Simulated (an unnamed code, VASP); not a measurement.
# SnTe: VASP beside the unnamed code

INCAR

```
SYSTEM = SnTe
ALGO = Normal ; EDIFF = 1E-8
ENCUT = 520 ; ISIF = 2
ISMEAR = -1 ; LASPH = .TRUE.
LCHARG = .FALSE. ; LEFG = .TRUE.
LREAL = .FALSE. ; LWAVE = .FALSE.
NBANDS = 17 ; NELM = 80
PREC = Accurate ; SIGMA = 0.08
```

Contents of KPOINTS:

```
k-points
0
G
  11 11 11
  0 0 0
```

The input POSCAR:

```
SnTe
1.0
   -0.0315650000      3.1407175000      3.1407175000
    3.1407175000     -0.0315650000      3.1407175000
    3.1407175000      3.1407175000     -0.0315650000
Sn Te
1 1
Direct
    0.0000000000      0.0000000000      0.0000000000
    0.5000000000      0.5000000000      0.5000000000
```

Input for the unnamed code:

```yaml
crystal:
  lattice:
    - [-0.031565, 3.1407175, 3.1407175]
    - [3.1407175, -0.031565, 3.1407175]
    - [3.1407175, 3.1407175, -0.031565]
  atoms:
    - { symbol: Sn, position: [0.0, 0.0, 0.0] }
    - { symbol: Te, position: [0.5, 0.5, 0.5] }
kpoints:
  mp_grid: { grid: [11, 11, 11] }
scf:
  occupations: { method: fermi_dirac, width: 0.08 }
hamiltonian:
  xc: lda
  pseudopotentials: { kind: all_electron, datasets: crystal }
output:
  forces: true
  stress: true
  eigenvalues: true
  efg: { contact_densities: true }
```

Change from the starting cell: equal xy, yz and zx shear strains of -1 %, crystal datasets.

Alike in both runs: task electric field gradients; functional LDA; k mesh 11 × 11 × 11; occupations fermi-dirac, width 0.08 eV; no spin polarisation.

|  | VASP | unnamed code |
| --- | --- | --- |
| version | VASP 6.6.1 | unnamed code |
| potentials or method | VASP PAW LDA potentials, release 64 (Sn_d, Te), cutoff 520 eV | all-electron PAW with datasets made for the crystal, scalar-relativistic |

The unnamed code gave:

```
pressure (GPa)                                                : -1.7
traceless stress, the component that is largest in VASP (GPa) : 0.17
size of Vzz on the site where it differs most (V/Å²)          : 12.0
```

Task: Estimate VASP's values.

Result: Pressure (GPa): -1.7; traceless stress, the component that is largest in VASP (GPa): 0.17; size of Vzz on the site where it differs most (V/Å²): 11.7.

LDA's correlation is that of Perdew and Zunger in VASP and of Perdew and Wang (1992) in the unnamed code. The unnamed code ran all-electron here, and VASP with PAW potentials.

Neither program's run includes spin-orbit coupling.

Cost of the runs:

|  | VASP | unnamed code |
| --- | --- | --- |
| wall time | not given | 11 s |
| run on | 1 core | 1 thread |
| processor | AMD EPYC 7R43 (Zen 3) | Intel Xeon Platinum 8488C (Sapphire Rapids) |
| launch command | `mpirun -np 1 vasp_std > vasp.out` | `dft run input.yaml --threads 1 --pin off --max-ram 3072MiB --backend cpu --events-out ev --progress --plain --runs-dir out` |

Each run was timed once on a shared host, so it is rough. A time includes anything else that the run computed. The unnamed code was a development build.
